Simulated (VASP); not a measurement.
# Zn (P6_3/mmc) in VASP: single point with r2SCAN

Aim: the single point of Zn with r2SCAN.

Program: VASP 6.6.1. These are calculated values, not measurements. Logs are shortened: lines on timing, memory, paths and dates and some standing lists are left out, and cuts for length are marked.

### Step 1. The cell of the first run

Symmetry: P6_3/mmc, No. 194, hexagonal system. Conventional cell: a = 2.615 Å, b = 2.615 Å, c = 4.864 Å, α = 90.00°, β = 90.00°, γ = 120.00°. Within 3.4 Å of Zn (site symmetry -6m2) lie 12 Zn at 2.61 to 2.86 Å.

### Step 2. Single point, r2SCAN

POSCAR

```
Zn
1.0
    2.6149043987      0.0000000000      0.0000000000
   -1.3074521994      2.2645736378      0.0000000000
    0.0000000000      0.0000000000      4.8635263066
Zn
2
Direct
    0.3333333333      0.6666666667      0.2500000000
    0.6666666667      0.3333333333      0.7500000000
```

INCAR.step1

```
PREC     = Accurate       # precision mode
ENCUT    = 520            # plane-wave cutoff, eV
ISMEAR   = 1              # smearing method
SIGMA    = 0.1            # smearing width, eV
LREAL    = F              # projectors in reciprocal space
LASPH    = T              # aspherical terms in the spheres
NELM     = 60             # most SCF steps
NBANDS   = 19             # bands
GGA      = PE             # functional
ALGO     = Normal         # electronic algorithm
EDIFF    = 1E-4           # SCF threshold, eV
LWAVE    = T              # write WAVECAR
LCHARG   = F              # write CHGCAR
```

INCAR.step2

```
PREC     = Accurate       # precision mode
ENCUT    = 520            # plane-wave cutoff, eV
EDIFF    = 1E-6           # SCF threshold, eV
ISMEAR   = 1              # smearing method
SIGMA    = 0.1            # smearing width, eV
LREAL    = F              # projectors in reciprocal space
LASPH    = T              # aspherical terms in the spheres
NELM     = 60             # most SCF steps
ALGO     = Normal         # electronic algorithm
ISIF     = 2              # what is computed and relaxed
LWAVE    = F              # write WAVECAR
LCHARG   = F              # write CHGCAR
METAGGA  = R2SCAN         # meta-GGA
LMIXTAU  = T            
NBANDS   = 19             # bands
ISTART   = 1
```

KPOINTS

```
regular mesh
0
Gamma
  19 19 9
```

Potentials or basis: VASP PAW PBE potentials, release 64 (Zn).

Run with:

```sh
> cat potpaw_PBE.64/Zn/POTCAR > POTCAR
> cp INCAR.step1 INCAR
> mpirun -np 1 vasp_std > vasp.out
> cp INCAR.step2 INCAR
> mpirun -np 1 vasp_std > vasp.out
```

OUTCAR:

```text
PREC = Accurate
   ENCUT = 520
   EDIFF = 1E-6
   ISMEAR = 1
   LREAL = F
   LASPH = T
   NELM = 60
   ISIF = 2
   METAGGA = R2SCAN
   ISTART = 1

 ion  position               nearest neighbor table
   1  0.333  0.667  0.250-   2 2.86   2 2.86   2 2.86   2 2.86   2 2.86   2 2.86
   2  0.667  0.333  0.750-   1 2.86   1 2.86   1 2.86   1 2.86   1 2.86   1 2.86

  LATTYP: Found a hexagonal cell.
 ALAT       =     2.6149043987
 C/A-ratio  =     1.8599250929

  Lattice vectors:

 A1 = (   2.6149043987,   0.0000000000,   0.0000000000)
 A2 = (  -1.3074521994,   2.2645736378,   0.0000000000)
 A3 = (   0.0000000000,   0.0000000000,   4.8635263066)

Analysis of symmetry for initial positions (statically):
=====================================================================
 Subroutine PRICEL returns:
 Original cell was already a primitive cell.

 Routine SETGRP: Setting up the symmetry group for a
 hexagonal supercell.

 Subroutine GETGRP returns: Found 24 space group operations
 (whereof 12 operations were pure point group operations)
 out of a pool of 24 trial point group operations.

The static configuration has the point symmetry D_3d.
 The point group associated with its full space group is D_6h.

Analysis of symmetry for dynamics (positions and initial velocities):
=====================================================================
 Subroutine PRICEL returns:
 Original cell was already a primitive cell.

 Routine SETGRP: Setting up the symmetry group for a
 hexagonal supercell.

 Subroutine GETGRP returns: Found 24 space group operations
 (whereof 12 operations were pure point group operations)
 out of a pool of 24 trial point group operations.

The dynamic configuration has the point symmetry D_3d.
 The point group associated with its full space group is D_6h.

 Subroutine INISYM returns: Found 24 space group operations
 (whereof 12 operations are pure point group operations),
 and found     1 'primitive' translations

----------------------------------------------------------------------------------------

                                     Primitive cell

  volume of cell :      28.8001

  direct lattice vectors                    reciprocal lattice vectors
     2.614904399  0.000000000  0.000000000     0.382423159  0.220792114  0.000000000
[... 75 lines left out ...]
   NGXF,Y,Z  is equivalent  to a cutoff of  25.43, 25.43, 24.61 a.u.
 SYSTEM =  unknown system
   PREC   = accura    normal or accurate (medium, high low for compatibility)
   ISTART =      1    job   : 0-new  1-cont  2-samecut
   ICHARG =      0    charge: 1-file 2-atom 10-const
   ISPIN  =      1    spin polarized calculation?
   LNONCOLLINEAR =      F non collinear calculations
   LSORBIT =      F    spin-orbit coupling
   LASPH  =      T    aspherical Exc in radial PAW
   ENCUT  =  520.0 eV  38.22 Ry    6.18 a.u.   4.86  4.86  9.04*2*pi/ulx,y,z
   NELM   =     60;   NELMIN=  2; NELMDL=  0     # of ELM steps
   EDIFF  = 0.1E-05   stopping-criterion for ELM
   LREAL  =      F    real-space projection
   EDIFFG = 0.1E-04   stopping-criterion for IOM
   NSW    =      0    number of steps for IOM
   IBRION =     -1    ionic relax: 0-MD 1-quasi-New 2-CG
   NFREE  =      0    steps in history (QN), initial steepest desc. (CG)
   ISIF   =      2    stress and relaxation
   ISYM   =      2    0-nonsym 1-usesym 2-fastsym
   POTIM  = 0.5000    time-step for ionic-motion
   TEBEG  =    0.0;   TEEND  =   0.0 temperature during run
   PSTRESS=    0.0 pullay stress
   NELECT =      24.0000    total number of electrons
   NUPDOWN=      -1.0000    fix difference up-down
   EMIN   =  10.00;   EMAX   =-10.00  energy-range for DOS
   EFERMI =   0.00;   METHOD = LEGACY
   ISMEAR =     1;   SIGMA  =   0.10  broadening in eV -4-tet -1-fermi 0-gaus
   EFERMI_NEDOS =   21; number of points for ismear=-14 and -15
   IALGO  =     38    algorithm
   IMIX   =      4    mixing-type and parameters
     AMIX     =   0.40;   BMIX     =  1.00
     AMIX_MAG =   1.60;   BMIX_MAG =  1.00
  volume/ion in A,a.u.               =      14.40        97.18
  Fermi-wavevector in a.u.,A,eV,Ry     =   1.540568  2.911250 32.291363  2.373348
  Thomas-Fermi vector in A             =   2.646636
   LORBIT       =      0    0 simple, 1 ext, 2 COOP (PROOUT), +10 PAW based schemes
   METAGGA = R2SCAN    functional components
   LHFCALC =     F    Hartree Fock is set to
   AEXX    =    0.0000 exact exchange contribution
   IVDW    =     0    specifies the selected vdW correction
   LEPSILON=     F    determine dielectric tensor
   LRPA    =     F    only Hartree local field effects (RPA)
 non-spin polarized calculation
 Methfessel and Paxton  Order N= 1 SIGMA  =   0.10
  energy-cutoff  :      520.00
  volume of cell :       28.80
 maximum number of plane-waves:       792
 NGX is ok and might be reduce to    20

 number of electron      24.0000035 magnetization

 Free energy of the ion-electron system (eV)
  ---------------------------------------------------
  ext. energy  EPLUGINS =         0.00000000
  ---------------------------------------------------
  free energy    TOTEN  =       -17.79834905 eV

  energy without entropy =      -17.79761857  energy(sigma->0) =      -17.79810556

 E-fermi :   3.3726     XC(G=0): -12.9645

 val. band max:        3.3716586853   @ k =   0.3684   0.1053   0.0000
 cond. band min:       3.3753449505   @ k =   0.3684   0.2632   0.4444
 fundamental gap:      0.0036862653
 Fermi energy:         3.3725890696

 k-point     1 :       0.0000    0.0000    0.0000
  band No.  band energies     occupation
      1      -7.9464      2.00000
      2      -5.8588      2.00000
      3      -5.0283      2.00000
      4      -4.7599      2.00000
      5      -4.7598      2.00000
      6      -4.7032      2.00000
[... 505 lines left out ...]
      6      -4.5708      2.00000
[... 11 lines left out ...]
     18      18.3817      0.00000
     19      19.4923      0.00000

 [... further k-points ...]
[... 5 lines left out ...]
  --------------------------------------------------------------------------------------
  -------------------------------------------------------------------------------------
  Total        0.1382773      0.1382773     -0.0180709     -0.0000000      0.0000000      0.0000000
  in kB        7.6925066      7.6925066     -1.0053010     -0.0000000      0.0000000      0.0000000
  external PRESSURE =       4.7932374 kB  Pullay stress =       0.0000000 kB

 VOLUME and BASIS-vectors are now :
 -----------------------------------------------------------------------------
  energy-cutoff  :      520.00
  volume of cell :       28.80
      direct lattice vectors                 reciprocal lattice vectors
     2.614904399  0.000000000  0.000000000     0.382423159  0.220792114  0.000000000
    -1.307452199  2.264573638  0.000000000     0.000000000  0.441584227  0.000000000
     0.000000000  0.000000000  4.863526307     0.000000000  0.000000000  0.205612129

 POSITION                                       TOTAL-FORCE (eV/Angst)
 -----------------------------------------------------------------------------------
     -0.00000      1.50972      1.21588        -0.000000      0.000000      0.000000
      1.30745      0.75486      3.64764         0.000000     -0.000000      0.000000
 -----------------------------------------------------------------------------------
    total drift:                               -0.000000      0.000000      0.000000

  FREE ENERGIE OF THE ION-ELECTRON SYSTEM (eV)
  ---------------------------------------------------
  free  energy   TOTEN  =       -17.7983490487 eV

  energy  without entropy=      -17.7976185695  energy(sigma->0) =      -17.79810556
```

OUTCAR.step1:

```text
PREC = Accurate
   ENCUT = 520
   ISMEAR = 1
   LREAL = F
   LASPH = T
[... 752 lines left out ...]
 -----------------------------------------------------------------------------------
     -0.00000      1.50972      1.21588         0.000000     -0.000000      0.000000
      1.30745      0.75486      3.64764        -0.000000      0.000000      0.000000
 -----------------------------------------------------------------------------------
    total drift:                               -0.000000      0.000000      0.000000

  FREE ENERGIE OF THE ION-ELECTRON SYSTEM (eV)
  ---------------------------------------------------
  free  energy   TOTEN  =        -2.1908909120 eV

  energy  without entropy=       -2.1903314550  energy(sigma->0) =       -2.19070443
```

Run time: 3.9 min. Hardware: 1 thread of Intel Xeon Platinum 8488C (Sapphire Rapids), shared host; peak memory 0.21 GiB.

Results:

| Property | Result |
| --- | --- |
| Free energy | -17.7983 eV |
| Pressure | 0.5 GPa |
| Band gap on the k mesh | zero (bands 12 and 13 overlap by 4.82 eV) |

Stress tensor (GPa, compression positive):
```
 0.77  0.00  0.00
 0.00  0.77  0.00
 0.00  0.00 -0.10
```

Caveat: the PAW data sets were made with another functional, which shifts forces and pressure a little.
